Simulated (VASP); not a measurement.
# Hf4Si4HO16 (a cell with a defect) in VASP: further runs, part 2 of 2

VASP 6.6.1. The steps go on from the part before.

**4. Single point, PBE**

INCAR reads:

```
ALGO = Normal
EDIFF = 1E-6
ENCUT = 520
GGA = PE
GGA_COMPAT = False
ISIF = 2
ISMEAR = -1
LASPH = True
LCHARG = False
LREAL = False
LWAVE = False
NBANDS = 94
NELECT = 152.0
NELM = 120
PREC = Accurate
SIGMA = 0.01
```

KPOINTS reads:

```
k-points
0
Gamma
  1 1 1
```

POSCAR reads:

```
Hf4Si4HO16
1.0
    6.6465279200      0.0000000000      0.0000000000
    0.0000000000      6.6465279200      0.0000000000
    0.0000000000      0.0000000000      6.0147349600
Hf Si O H
4 4 16 1
Direct
    0.0018133605     -0.0006627422      0.0032820640
    0.4962048729      0.5162595869      0.5062681937
    0.0014291295      0.5069469620      0.2531430322
    0.5047401615     -0.0033822305      0.7615121220
    0.0002884882      0.4990894842      0.7547756349
    0.5041464927     -0.0074544850      0.2476049127
    0.0038384912     -0.0001028326      0.5069684993
    0.4996726292      0.4966343764      0.0044147737
    0.0140070669      0.8155249622      0.3295598143
    0.5079922069      0.3101209050      0.8277167962
    0.1866241121      0.4855388251      0.5769243149
    0.6871961924     -0.0238570460      0.0730256354
    0.3094282973      0.0219585302      0.0944478048
    0.8083468389      0.5122234275      0.5853188512
   -0.0441382935      0.1897315179      0.3382722679
    0.4791078563      0.6879122976      0.8340726972
    0.3162957260      0.4841554778      0.1858449779
    0.8189006773     -0.0144762441      0.6849052784
    0.0194583043      0.6895905838      0.9253896869
    0.5654981577      0.1920094497      0.4102837634
   -0.0062045912      0.3118733418      0.9303921590
    0.4905397751      0.8208842097      0.4363311250
    0.1997233189      0.0217182902      0.6658746027
    0.6900646530      0.5169579519      0.1737974341
    0.7194755292      0.2043566463      0.3902195789
```

Potentials or basis: VASP PAW PBE potentials, release 64 (Hf_pv, Si, O, H).

Launch:

```
cat potpaw_PBE.64/Hf_pv/POTCAR potpaw_PBE.64/Si/POTCAR potpaw_PBE.64/O/POTCAR potpaw_PBE.64/H/POTCAR > POTCAR
mpirun -np 1 vasp_gam > vasp.out
```

OUTCAR:

```text
EDIFF = 1E-6
   ENCUT = 520
   GGA = PE
   ISIF = 2
   ISMEAR = -1
   LASPH = True
   LREAL = False
   NELECT = 152.0
   NELM = 120
   PREC = Accurate

 ion  position               nearest neighbor table
   1  0.002  0.999  0.003-  19 2.11  13 2.12  21 2.12  12 2.14  18 2.27   9 2.31  15 2.40  23 2.42
                             7 2.99   7 3.03   3 3.60   4 3.61   4 3.65   3 3.69
   2  0.496  0.516  0.506-  22 2.07  11 2.11  14 2.13  17 2.28  20 2.28  16 2.28  10 2.37  24 2.38
                             8 3.00   8 3.02   4 3.54   3 3.62   3 3.69   4 3.78
   3  0.001  0.507  0.253-   9 2.10  24 2.12  17 2.14  15 2.19  11 2.31  19 2.32  21 2.33  14 2.37
                             5 3.00   5 3.02   1 3.60   2 3.62   2 3.69   1 3.69
   4  0.505  0.997  0.762-  16 2.10  23 2.11  10 2.12  18 2.14  12 2.24  22 2.28  13 2.39  20 2.51
                             6 2.92   6 3.09   2 3.54   1 3.61   1 3.65   2 3.78
   5  0.000  0.499  0.755-  21 1.63  19 1.63  14 1.64  11 1.64   3 3.00   3 3.02
   6  0.504  0.993  0.248-  13 1.60  12 1.61  22 1.61  20 1.70   4 2.92   4 3.09
   7  0.004  1.000  0.507-  23 1.62   9 1.63  18 1.63  15 1.65   1 2.99   1 3.03
   8  0.500  0.497  0.004-  24 1.63  10 1.63  17 1.64  16 1.64   2 3.00   2 3.02
   9  0.014  0.816  0.330-   7 1.63   3 2.10   1 2.31
  10  0.508  0.310  0.828-   8 1.63   4 2.12   2 2.37
  11  0.187  0.486  0.577-   5 1.64   2 2.11   3 2.31
  12  0.687  0.976  0.073-   6 1.61   1 2.14   4 2.24
  13  0.309  0.022  0.094-   6 1.60   1 2.12   4 2.39
  14  0.808  0.512  0.585-   5 1.64   2 2.13   3 2.37
  15  0.956  0.190  0.338-   7 1.65   3 2.19   1 2.40
  16  0.479  0.688  0.834-   8 1.64   4 2.10   2 2.28
  17  0.316  0.484  0.186-   8 1.64   3 2.14   2 2.28
  18  0.819  0.986  0.685-   7 1.63   4 2.14   1 2.27
  19  0.019  0.690  0.925-   5 1.63   1 2.11   3 2.32
  20  0.565  0.192  0.410-  25 1.03   6 1.70   2 2.28   4 2.51
  21  0.994  0.312  0.930-   5 1.63   1 2.12   3 2.33
  22  0.491  0.821  0.436-   6 1.61   2 2.07   4 2.28
  23  0.200  0.022  0.666-   7 1.62   4 2.11   1 2.42
  24  0.690  0.517  0.174-   8 1.63   3 2.12   2 2.38
  25  0.719  0.204  0.390-  20 1.03

  LATTYP: Found a simple tetragonal cell.
 ALAT       =     6.6465279200
[... 182 lines left out ...]
   LHFCALC =     F    Hartree Fock is set to
   AEXX    =    0.0000 exact exchange contribution
   IVDW    =     0    specifies the selected vdW correction
   LEPSILON=     F    determine dielectric tensor
   LRPA    =     F    only Hartree local field effects (RPA)
 non-spin polarized calculation
  energy-cutoff  :      520.00
  volume of cell :      265.71
 maximum number of plane-waves:      3592
 NGX is ok and might be reduce to    50
   NGX = 25   NGY = 25   NGZ = 23

 number of electron     151.9999991 magnetization

 Free energy of the ion-electron system (eV)
  ---------------------------------------------------
  ext. energy  EPLUGINS =         0.00000000
  ---------------------------------------------------
  free energy    TOTEN  =      -222.80162009 eV

  energy without entropy =     -222.80162009  energy(sigma->0) =     -222.80162009

 E-fermi :   3.3871     XC(G=0): -10.9369

 val. band max:        3.1471180719   @ k =   0.0000   0.0000   0.0000
 cond. band min:       8.5233611082   @ k =   0.0000   0.0000   0.0000
 fundamental gap:      5.3762430363
 Fermi energy:         3.3870656683

 k-point     1 :       0.0000    0.0000    0.0000
  band No.  band energies     occupation
      1     -26.6410      2.00000
      2     -26.5455      2.00000
      3     -26.5101      2.00000
      4     -26.4996      2.00000
      5     -26.4919      2.00000
      6     -26.4236      2.00000
[... 80 lines left out ...]
     87       9.6066      0.00000
     88       9.6500      0.00000
 [bands above 88 left out]

------------------------ aborting loop because EDIFF is reached ----------------------------------------

  FORCE on cell =-STRESS in cart. coord.  units (eV):
  Direction    XX          YY          ZZ          XY          YZ          ZX
  --------------------------------------------------------------------------------------
  -------------------------------------------------------------------------------------
  Total      -18.0757912    -12.5247559     -1.5732767     -0.2266381     -0.5429975     -1.1073221
  in kB     -108.9937857    -75.5220365     -9.4865770     -1.3665870     -3.2741779     -6.6769540
  external PRESSURE =     -64.6674664 kB  Pullay stress =       0.0000000 kB

 VOLUME and BASIS-vectors are now :
 -----------------------------------------------------------------------------
  energy-cutoff  :      520.00
  volume of cell :      265.71
      direct lattice vectors                 reciprocal lattice vectors
     6.646527920  0.000000000  0.000000000     0.150454495  0.000000000  0.000000000
     0.000000000  6.646527920  0.000000000     0.000000000  0.150454495  0.000000000
     0.000000000  0.000000000  6.014734960     0.000000000  0.000000000  0.166258365

 POSITION                                       TOTAL-FORCE (eV/Angst)
 -----------------------------------------------------------------------------------
      0.01205      6.64212      0.01974        -0.015214     -0.018937     -0.001953
      3.29804      3.43133      3.04507        -0.005293      0.056063      0.005859
      0.00950      3.36944      1.52259        -0.004166      0.025546     -0.005347
      3.35477      6.62405      4.58029        -0.001388     -0.032794      0.019119
      0.00192      3.31721      4.53978         0.002315      0.000877      0.005280
      3.35082      6.59698      1.48928        -0.020509      0.008430      0.016604
[... 17 lines left out ...]
      4.58653      3.43598      1.04535         0.149031     -0.005559      0.110902
      4.78201      1.35826      2.34707         0.073166      0.026461     -0.000771
 -----------------------------------------------------------------------------------
    total drift:                               -0.002480      0.000199      0.000163

  FREE ENERGIE OF THE ION-ELECTRON SYSTEM (eV)
  ---------------------------------------------------
  free  energy   TOTEN  =      -222.8016200865 eV

  energy  without entropy=     -222.8016200865  energy(sigma->0) =     -222.80162009
```

OSZICAR:

```text
N       E                     dE             d eps       ncg     rms          rms(c)
DAV:   1     0.139989858160E+04    0.13999E+04   -0.99562E+04   204   0.167E+03
DAV:   2    -0.149176566855E+03   -0.15491E+04   -0.15006E+04   250   0.413E+02
DAV:   3    -0.255217972941E+03   -0.10604E+03   -0.10542E+03   224   0.107E+02
DAV:   4    -0.257124408638E+03   -0.19064E+01   -0.19011E+01   232   0.159E+01
DAV:   5    -0.257156870599E+03   -0.32462E-01   -0.32408E-01   232   0.198E+00    0.950E+01
DAV:   6    -0.222873456127E+03    0.34283E+02   -0.15106E+02   224   0.392E+01    0.814E+01
DAV:   7    -0.222865843092E+03    0.76130E-02   -0.93342E+00   232   0.982E+00    0.580E+01
DAV:   8    -0.222971752167E+03   -0.10591E+00   -0.22532E+00   216   0.594E+00    0.186E+01
DAV:   9    -0.222798833972E+03    0.17292E+00   -0.97659E-01   208   0.376E+00    0.316E+00
DAV:  10    -0.222803978577E+03   -0.51446E-02   -0.10839E-01   232   0.119E+00    0.469E-01
DAV:  11    -0.222801051739E+03    0.29268E-02   -0.13182E-02   240   0.542E-01    0.536E-01
DAV:  12    -0.222801610593E+03   -0.55885E-03   -0.68325E-03   224   0.285E-01    0.956E-02
DAV:  13    -0.222801570828E+03    0.39765E-04   -0.58604E-04   224   0.105E-01    0.788E-02
DAV:  14    -0.222801610207E+03   -0.39379E-04   -0.25043E-04   232   0.549E-02    0.491E-02
DAV:  15    -0.222801619124E+03   -0.89171E-05   -0.55054E-05   232   0.332E-02    0.186E-02
DAV:  16    -0.222801620087E+03   -0.96216E-06   -0.67356E-06   208   0.979E-03
   1 F= -.22280162E+03 E0= -.22280162E+03  d E =-.189708E-10
```

It took 56 s on 1 thread of Intel Xeon (Emerald Rapids), shared host; peak memory 0.33 GiB.

Results:

```
Free energy   : -222.8016 eV
Largest force : 0.204 eV/Å
```

Forces in eV/Å, atoms in the order of the input:
```
Hf  -0.015 -0.019 -0.002
Hf  -0.005  0.056  0.006
Hf  -0.004  0.026 -0.005
Hf  -0.001 -0.033  0.019
Si   0.002  0.001  0.005
Si  -0.021  0.008  0.017
Si   0.010 -0.007  0.002
Si  -0.004  0.006 -0.009
O   -0.006 -0.143 -0.124
O    0.001 -0.141 -0.106
O    0.137  0.019 -0.123
O    0.136  0.020 -0.142
O   -0.162 -0.009 -0.114
O   -0.147  0.001 -0.110
O    0.012  0.124 -0.099
O    0.016  0.137 -0.128
O   -0.130  0.016  0.128
O   -0.122  0.010  0.127
O   -0.010  0.141  0.120
O   -0.068  0.067  0.067
O    0.003 -0.140  0.115
O    0.004 -0.148  0.140
O    0.153 -0.011  0.105
O    0.149 -0.006  0.111
H    0.073  0.026 -0.001
```

Caveat: the k points lie up to 1.04 Å⁻¹ apart, too coarse for converged energies, forces and pressures; the cell carries a net charge on a neutralising background, which shifts energy and pressure; the cell is charged against a uniform background, so pressure and absolute levels hang on convention; spin-orbit coupling is left out, which moves the levels of the heavy elements.
